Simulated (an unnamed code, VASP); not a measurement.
## MoSe: VASP beside the unnamed code

```
Mo Se
1.0
     0.00000    3.12345    3.12345
     3.12345    0.00000    3.12345
     3.12345    3.12345    0.00000
Mo Se
1 1
Direct
  0.00000 0.00000 0.00000
  0.25000 0.25000 0.25000
```

Alike in both runs: task single point; functional PBE; k mesh 12 × 12 × 12; occupations gaussian, width 0.1 eV; no spin polarisation; Hubbard terms Mo d U = 4.38 eV.

|  | VASP | unnamed code |
| --- | --- | --- |
| version | VASP 6.6.1 | unnamed code |
| potentials or method | VASP PAW PBE potentials, release 64 (Mo_sv, Se) | scalar-relativistic, plane waves, PAW |
| plane-wave cutoff (eV) | 520 | 420 |
| valence electrons in the cell | 20 | 30 |

The unnamed code gave:

```
gap on the k mesh at the Fermi level (eV) : 1.50
least direct gap on the mesh (eV)         : 1.53
pressure (GPa)                            : -5.3
```

Question: Estimate VASP's values.

Answer: gap on the k mesh at the Fermi level (eV): 0.61; least direct gap on the mesh (eV): 0.61; pressure (GPa): -5.4.

The programs project onto different local orbitals, so the same U acts differently, and such runs can settle in different states. VASP's potentials hold 20 valence electrons a cell and the unnamed code's 30, so a difference there can come from the potentials and not from the codes.

Cost of the runs:

- unnamed code: 9 s of wall time on 1 thread of an Intel Xeon Platinum 8375C (Ice Lake), started by `dft run input.yaml --threads 1 --pin off --max-ram 2560MiB --backend cpu --events-out ev --progress --plain --runs-dir out`.

Each time is that of a single run on a host shared with other jobs, which can slow it. A time includes anything else that the run computed. The unnamed code was a development build.
